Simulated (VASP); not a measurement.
Crystal: GaN.

```
Ga N
1.0
     2.65810    0.00000    0.00000
     0.00000    2.65810    0.00000
     0.00000    0.00000    2.65810
Ga N
1 1
Direct
  0.00000 0.00000 0.00000
  0.50000 0.50000 0.50000
```

Base run:

| Quantity | Value |
| --- | --- |
| Program | VASP 6.6.1 |
| Functional | PBEsol |
| Dispersion | D4 |
| Potentials or basis | VASP PAW PBE potentials, release 64 (Ga_d, N) |
| Cutoff | 600 eV |
| k mesh | 16 × 16 × 16 |
| Occupations | fermi-dirac, width 0.15 eV |
| Spin | no spin polarisation |

Its results: band gap on the k mesh zero (bands 9 and 10 overlap by 1.80 eV); pressure 6.1 GPa.

Question: The run is repeated on the same cell with these changes: dispersion from D4 to none. What comes out?

Answer: Band gap on the k mesh zero (bands 9 and 10 overlap by 1.80 eV); pressure 10.1 GPa.

Dispersion adds attraction, which lowers the pressure at fixed volume and, as a term added to the energy, leaves the levels alone.

Caveats: the cell stands under pressure; the PAW data sets were made with another functional, which shifts forces and pressure a little.

Wall-clock times with 2 atoms in the input: PBEsol single point, 27 s; PBEsol+D4 single point, 30 s. They ran on one MPI rank of Intel Xeon Platinum 8259CL (Skylake/Cascade Lake). Launch command: `mpirun -np 1 vasp_std > vasp.out`. Each time covers all that its run computed. The hosts were shared, so the times are rough.
